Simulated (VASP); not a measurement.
# WS2 in VASP: single point with PBEsol

Aim: the single point of WS2 with PBEsol.

Program: VASP 6.6.1. These are calculated values, not measurements. Logs are shortened: lines on timing, memory, paths and dates and some standing lists are left out, and cuts for length are marked.

### Step 1. The cell of the first run

The cell holds a slab with vacuum, 3 atoms: a = 3.176 Å, b = 3.176 Å, c = 24.940 Å, α = 90.00°, β = 90.00°, γ = 120.00°.

### Step 2. Single point, PBEsol

File INCAR:

```
ALGO     = Normal         # electronic algorithm
DIPOL    = 0.5 0.5 0.367
EDIFF    = 1E-6           # SCF threshold, eV
ENCUT    = 400            # plane-wave cutoff, eV
GGA      = PS             # functional
GGA_COMPAT= False        
IDIPOL   = 3            
ISIF     = 2              # what is computed and relaxed
ISMEAR   = 0              # smearing method
LASPH    = True           # aspherical terms in the spheres
LCHARG   = False          # write CHGCAR
LDIPOL   = True         
LREAL    = False          # projectors in reciprocal space
LWAVE    = False          # write WAVECAR
NBANDS   = 20             # bands
NELM     = 120            # most SCF steps
NELMDL   = -8           
PREC     = Accurate       # precision mode
SIGMA    = 0.04           # smearing width, eV
```

File KPOINTS:

```
k-points
0
Gamma
  12 12 1
```

File POSCAR:

```
WS2
1.0
    3.1764524158      0.0000000000      0.0000000000
   -1.5882262079      2.7508884860      0.0000000000
    0.0000000000      0.0000000000     24.9400000000
S W
2 1
Direct
    0.6666666667      0.3333333333      0.3042488113
    0.6666666667      0.3333333333      0.4290235538
    0.3333333333      0.6666666667      0.3666329655
```

Potentials or basis: VASP PAW PBE potentials, release 64 (S, W_sv).

Launch:

```sh
cat potpaw_PBE.64/S/POTCAR potpaw_PBE.64/W_sv/POTCAR > POTCAR
mpirun -np 1 vasp_std > vasp.out
```

OUTCAR:

```text
EDIFF = 1E-6
   ENCUT = 400
   GGA = PS
   ISIF = 2
   ISMEAR = 0
   LASPH = True
   LREAL = False
   NELM = 120
   NELMDL = -8
   PREC = Accurate

 ion  position               nearest neighbor table
   1  0.667  0.333  0.304-   3 2.40   3 2.40   3 2.40
   2  0.667  0.333  0.429-   3 2.41   3 2.41   3 2.41
   3  0.333  0.667  0.367-   1 2.40   1 2.40   1 2.40   2 2.41   2 2.41   2 2.41

  LATTYP: Found a hexagonal cell.
 ALAT       =     3.1764524158
 C/A-ratio  =     7.8515263997

  Lattice vectors:

 A1 = (   3.1764524158,   0.0000000000,   0.0000000000)
 A2 = (  -1.5882262079,   2.7508884860,   0.0000000000)
 A3 = (   0.0000000000,   0.0000000000,  24.9400000000)

Analysis of symmetry for initial positions (statically):
=====================================================================
 Subroutine PRICEL returns:
 Original cell was already a primitive cell.

 Routine SETGRP: Setting up the symmetry group for a
 hexagonal supercell.

 Subroutine GETGRP returns: Found 12 space group operations
 (whereof  6 operations were pure point group operations)
 out of a pool of 24 trial point group operations.

The static configuration has the point symmetry C_3v.
 The point group associated with its full space group is D_3h.

Analysis of symmetry for dynamics (positions and initial velocities):
=====================================================================
 Subroutine PRICEL returns:
 Original cell was already a primitive cell.

 Routine SETGRP: Setting up the symmetry group for a
 hexagonal supercell.

 Subroutine GETGRP returns: Found 12 space group operations
 (whereof  6 operations were pure point group operations)
 out of a pool of 24 trial point group operations.

The dynamic configuration has the point symmetry C_3v.
 The point group associated with its full space group is D_3h.

 Subroutine INISYM returns: Found 12 space group operations
 (whereof  6 operations are pure point group operations),
 and found     1 'primitive' translations

----------------------------------------------------------------------------------------

                                     Primitive cell

  volume of cell :     217.9274

  direct lattice vectors                    reciprocal lattice vectors
     3.176452416  0.000000000  0.000000000     0.314816616  0.181759458  0.000000000
    -1.588226208  2.750888486  0.000000000     0.000000000  0.363518916  0.000000000
     0.000000000  0.000000000 24.940000000     0.000000000  0.000000000  0.040096231

  length of vectors
     3.176452416  3.176452416 24.940000000     0.363518916  0.363518916  0.040096231

  position of ions in fractional coordinates (direct lattice)
     0.666666667  0.333333333  0.304248811
     0.666666667  0.333333333  0.429023554
     0.333333333  0.666666667  0.366632966

  ion indices of the primitive-cell ions
   primitive index   ion index
                 1           1
                 2           2
                 3           3

----------------------------------------------------------------------------------------

 KPOINTS: k-points

Automatic generation of k-mesh.
 Grid dimensions read from file:
 generate k-points for:   12   12    1

 Generating k-lattice:

  Cartesian coordinates                     Fractional coordinates (reciprocal lattice)
     0.026234718  0.015146621  0.000000000     0.083333333  0.000000000  0.000000000
     0.000000000  0.030293243  0.000000000     0.000000000  0.083333333  0.000000000
     0.000000000  0.000000000  0.040096231     0.000000000  0.000000000  1.000000000

  Length of vectors
     0.030293243  0.030293243  0.040096231

  Shift w.r.t. Gamma in fractional coordinates (k-lattice)
     0.000000000  0.000000000  0.000000000

 Subroutine IBZKPT returns following result:
 ===========================================

 Found     19 irreducible k-points:

 Following reciprocal coordinates:
            Coordinates               Weight
  0.000000  0.000000  0.000000      1.000000
  0.083333  0.000000  0.000000      6.000000
  0.166667  0.000000  0.000000      6.000000
  0.250000  0.000000  0.000000      6.000000
  0.333333  0.000000  0.000000      6.000000
  0.416667  0.000000  0.000000      6.000000
[... 11 lines left out ...]
  0.333333  0.250000  0.000000     12.000000
  0.333333  0.333333  0.000000      2.000000
   k-points           NKPTS =     19   k-points in BZ     NKDIM =     19   number of bands    NBANDS=     20
   number of dos      NEDOS =    301   number of ions     NIONS =      3
   total plane-waves  NPLWV =  96768
   dimension x,y,z NGX =    24 NGY =   24 NGZ =  168
   dimension x,y,z NGXF=    48 NGYF=   48 NGZF=  336
   ions per type =               2   1
   NGX,Y,Z   is equivalent  to a cutoff of  12.56, 12.56, 11.20 a.u.
   NGXF,Y,Z  is equivalent  to a cutoff of  25.12, 25.12, 22.40 a.u.
 SYSTEM =  unknown system
   PREC   = accura    normal or accurate (medium, high low for compatibility)
   ISTART =      0    job   : 0-new  1-cont  2-samecut
   ICHARG =      2    charge: 1-file 2-atom 10-const
   ISPIN  =      1    spin polarized calculation?
   LNONCOLLINEAR =      F non collinear calculations
   LSORBIT =      F    spin-orbit coupling
   LASPH  =      T    aspherical Exc in radial PAW
   ENCUT  =  400.0 eV  29.40 Ry    5.42 a.u.   5.18  5.18 40.67*2*pi/ulx,y,z
   NELM   =    120;   NELMIN=  2; NELMDL= -8     # of ELM steps
   EDIFF  = 0.1E-05   stopping-criterion for ELM
   LREAL  =      F    real-space projection
   EDIFFG = 0.1E-04   stopping-criterion for IOM
   NSW    =      0    number of steps for IOM
   IBRION =     -1    ionic relax: 0-MD 1-quasi-New 2-CG
   NFREE  =      0    steps in history (QN), initial steepest desc. (CG)
   ISIF   =      2    stress and relaxation
   ISYM   =      2    0-nonsym 1-usesym 2-fastsym
   POTIM  = 0.5000    time-step for ionic-motion
   TEBEG  =    0.0;   TEEND  =   0.0 temperature during run
   PSTRESS=    0.0 pullay stress
   NELECT =      26.0000    total number of electrons
   NUPDOWN=      -1.0000    fix difference up-down
   EMIN   =  10.00;   EMAX   =-10.00  energy-range for DOS
   EFERMI =   0.00;   METHOD = LEGACY
   ISMEAR =     0;   SIGMA  =   0.04  broadening in eV -4-tet -1-fermi 0-gaus
   EFERMI_NEDOS =   21; number of points for ismear=-14 and -15
   IALGO  =     38    algorithm
   IMIX   =      4    mixing-type and parameters
     AMIX     =   0.40;   BMIX     =  1.00
     AMIX_MAG =   1.60;   BMIX_MAG =  1.00
  volume/ion in A,a.u.               =      72.64       490.22
  Fermi-wavevector in a.u.,A,eV,Ry     =   0.805926  1.522980  8.837219  0.649517
  Thomas-Fermi vector in A             =   1.914263
   LORBIT       =      0    0 simple, 1 ext, 2 COOP (PROOUT), +10 PAW based schemes
   GGA     = PS    functional components
   LHFCALC =     F    Hartree Fock is set to
   AEXX    =    0.0000 exact exchange contribution
   IVDW    =     0    specifies the selected vdW correction
   LEPSILON=     F    determine dielectric tensor
   LRPA    =     F    only Hartree local field effects (RPA)
 non-spin polarized calculation
 Gauss-broadening in eV      SIGMA  =   0.04
  energy-cutoff  :      400.00
  volume of cell :      217.93
 maximum number of plane-waves:      3995
 NGX is ok and might be reduce to    24
   NGX = 11   NGY = 11   NGZ = 81

 number of electron      25.9999998 magnetization

 dipolmoment           0.000000      0.000000     -0.001093 electrons x Angstroem

 Free energy of the ion-electron system (eV)
  ---------------------------------------------------
  ext. energy  EPLUGINS =         0.00000000
  ---------------------------------------------------
  free energy    TOTEN  =       -25.23907683 eV

  energy without entropy =      -25.23907683  energy(sigma->0) =      -25.23907683

 E-fermi :  -2.5298     XC(G=0):  -3.1172

 val. band max:       -2.7013667140   @ k =   0.3333   0.3333   0.0000
 cond. band min:      -0.8986886969   @ k =   0.3333   0.3333   0.0000
 fundamental gap:      1.8026780171
 Fermi energy:        -2.5297565262

 k-point     1 :       0.0000    0.0000    0.0000
  band No.  band energies     occupation
      1     -76.6351      2.00000
      2     -40.8882      2.00000
      3     -40.7293      2.00000
      4     -40.7293      2.00000
      5     -17.4934      2.00000
      6     -15.7874      2.00000
[... 12 lines left out ...]
     19       2.7739      0.00000
     20       2.9228      0.00000

 k-point     2 :       0.0833    0.0000    0.0000
  band No.  band energies     occupation
      1     -76.6339      2.00000
      2     -40.8839      2.00000
      3     -40.7529      2.00000
      4     -40.7348      2.00000
      5     -17.3766      2.00000
      6     -15.7458      2.00000
[... 12 lines left out ...]
     19       2.9124      0.00000
     20       3.2055      0.00000

 k-point     3 :       0.1667    0.0000    0.0000
  band No.  band energies     occupation
      1     -76.6307      2.00000
      2     -40.8723      2.00000
      3     -40.8171      2.00000
      4     -40.7497      2.00000
      5     -17.0438      2.00000
      6     -15.6277      2.00000
[... 12 lines left out ...]
     19       3.3138      0.00000
     20       3.7462      0.00000

 k-point     4 :       0.2500    0.0000    0.0000
  band No.  band energies     occupation
      1     -76.6264      2.00000
      2     -40.9035      2.00000
      3     -40.8563      2.00000
      4     -40.7701      2.00000
      5     -16.5494      2.00000
      6     -15.4542      2.00000
[... 314 lines left out ...]
 k-point    18 :       0.3333    0.2500    0.0000
  band No.  band energies     occupation
      1     -76.6161      2.00000
      2     -41.0137      2.00000
      3     -40.9102      2.00000
      4     -40.8184      2.00000
      5     -15.0946      2.00000
      6     -14.9241      2.00000
[... 12 lines left out ...]
     19       5.0847      0.00000
     20       6.4707      0.00000

 k-point    19 :       0.3333    0.3333    0.0000
  band No.  band energies     occupation
      1     -76.6155      2.00000
      2     -40.9868      2.00000
      3     -40.9515      2.00000
      4     -40.8163      2.00000
      5     -14.9997      2.00000
      6     -14.8818      2.00000
[... 12 lines left out ...]
     19       4.4044      0.00000
     20       6.6683      0.00000

------------------------ aborting loop because EDIFF is reached ----------------------------------------

 vacuum level on the upper side and lower side of the slab       (xc-potential included)        -0.018         0.004

  FORCE on cell =-STRESS in cart. coord.  units (eV):
  Direction    XX          YY          ZZ          XY          YZ          ZX
  --------------------------------------------------------------------------------------
  -------------------------------------------------------------------------------------
  Total       -0.9204116     -0.9204116      0.0296651      0.0000000      0.0000000      0.0000000
  in kB       -6.7667619     -6.7667619      0.2180947      0.0000000      0.0000000      0.0000000
  external PRESSURE =      -4.4384763 kB  Pullay stress =       0.0000000 kB

 VOLUME and BASIS-vectors are now :
 -----------------------------------------------------------------------------
  energy-cutoff  :      400.00
  volume of cell :      217.93
      direct lattice vectors                 reciprocal lattice vectors
     3.176452416  0.000000000  0.000000000     0.314816616  0.181759458  0.000000000
    -1.588226208  2.750888486  0.000000000     0.000000000  0.363518916  0.000000000
     0.000000000  0.000000000 24.940000000     0.000000000  0.000000000  0.040096231

 POSITION                                       TOTAL-FORCE (eV/Angst)
 -----------------------------------------------------------------------------------
      1.58823      0.91696      7.58797         0.000000     -0.000000     -0.017700
      1.58823      0.91696     10.69985         0.000000     -0.000000      0.017700
     -0.00000      1.83393      9.14383        -0.000000      0.000000     -0.000000
 -----------------------------------------------------------------------------------
    total drift:                                0.000000      0.000000     -0.161679

  FREE ENERGIE OF THE ION-ELECTRON SYSTEM (eV)
  ---------------------------------------------------
  free  energy   TOTEN  =       -25.2390768335 eV

  energy  without entropy=      -25.2390768335  energy(sigma->0) =      -25.23907683

 vacuum level on the upper side and lower side of the slab         3.029         3.052
```

Wall time 1.7 min (1 thread of Intel Xeon 8481C, shared host); peak memory 0.31 GiB.

What came out:

- Free energy: -25.2391 eV
- Largest force: 0.018 eV/Å
- Band gap on the k mesh: 1.80 eV

Forces in eV/Å, atoms in the order of the input:
```
S    0.000  0.000 -0.018
S    0.000  0.000  0.018
W    0.000  0.000  0.000
```

Caveat: the PAW data sets were made with another functional, which shifts forces and pressure a little; spin-orbit coupling is left out, which moves the levels of the heavy elements.
